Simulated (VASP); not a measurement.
Input of a VASP 6.6.1 run:

INCAR

```
SYSTEM = MoN2
PREC     = Accurate       ! precision mode
ENCUT    = 600            ! plane-wave cutoff, eV
EDIFF    = 1E-7           ! SCF threshold, eV
ISMEAR   = 0              ! smearing method
SIGMA    = 0.1            ! smearing width, eV
LREAL    = .FALSE.        ! projectors in reciprocal space
LASPH    = .TRUE.         ! aspherical terms in the spheres
NELM     = 120            ! most SCF steps
ALGO     = Normal         ! electronic algorithm
ISIF     = 4              ! what is computed and relaxed
LWAVE    = .FALSE.        ! write WAVECAR
LCHARG   = .FALSE.        ! write CHGCAR
GGA      = PS             ! functional
IBRION   = 2              ! ionic algorithm
NSW      = 50             ! ionic steps
EDIFFG   = -0.01          ! ionic threshold
GGA_COMPAT= .FALSE.      
NELMIN   = 4
```

Contents of KPOINTS:

```
regular mesh
0
G
  18 18 18
  0 0 0
```

POSCAR

```
MoN2
1.0
    1.5029835097      0.8677479328      3.6270169232
   -1.5029835097      0.8677479328      3.6270169232
    0.0000000000     -1.7354958690      3.6270169224
Mo N
1 2
Direct
    1.0081777131      0.0081777131      0.0081777131
    0.2332304281      0.2332304281      0.2332304281
    0.4185918588      0.4185918588      0.4185918588
```

Potentials or basis: VASP PAW PBE potentials, release 64 (Mo_sv, N).

Command:

```bash
$ cat potpaw_PBE.64/Mo_sv/POTCAR potpaw_PBE.64/N/POTCAR > POTCAR
$ mpirun -np 1 vasp_std > vasp.out
```

(1) Estimate the band gap on the k mesh.

Answers

(1) zero (bands 12 and 13 overlap by 3.10 eV).

Cost: the PBEsol cell relaxation behind this (3 atoms in its input) took 29 min of wall time on one MPI rank of virtual AMD Turin. The host was shared with other jobs.
